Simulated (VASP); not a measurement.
Wanted: the native input for a VASP 6.6.1 run.

```yaml
Task: single point
Functional: PBE
Potentials_or_basis: VASP PAW PBE potentials, release 64 (Al, Cl, F)
Cutoff: 520 eV
k_mesh: 10 × 10 × 18
Occupations: gaussian, width 0.1 eV
Spin: no spin polarisation
Dipole_correction: no
Further_INCAR_settings: ALGO = Normal; EDIFF = 1e-06; NBANDS = 18
```

The structure of Al2ClF lies in POSCAR:

```
Al2ClF
1.0
    2.9526977319     -4.2546705303     -0.0165134546
    2.9526977319      4.2546705303     -0.0165134546
   -1.5486800216      0.0000000000      2.6180508266
Al Cl F
2 1 1
Direct
    0.2794254369      0.7205745631      0.0000000000
    0.7205745631      0.2794254369      0.0000000000
    0.0000000000      0.0000000000      0.0000000000
    0.5000000000      0.5000000000      0.0000000000
```

The input as run:

INCAR

```
SYSTEM = Al2ClF
ALGO = Normal
EDIFF = 1E-6
ENCUT = 520
GGA = PE
ISIF = 2
ISMEAR = 0
LASPH = .True.
LCHARG = .False.
LREAL = .False.
LWAVE = .False.
NBANDS = 18
NELM = 60
PREC = Accurate
SIGMA = 0.1
```

KPOINTS

```
k-points
0
Gamma
  10 10 18
  0 0 0
```

Potentials or basis: VASP PAW PBE potentials, release 64 (Al, Cl, F).

Launch:

```sh
$ cat potpaw_PBE.64/Al/POTCAR potpaw_PBE.64/Cl/POTCAR potpaw_PBE.64/F/POTCAR > POTCAR
$ mpirun -np 1 vasp_std > vasp.out
```

Results of the run:

* Pressure: -0.1 GPa
* Largest force: 0.013 eV/Å
* Band gap on the k mesh: zero (bands 10 and 11 overlap by 1.14 eV)

It took 15 min on 1 thread of AMD EPYC 7R43 64-Core Processor (Zen 3) (shared host), peak memory 0.56 GiB.
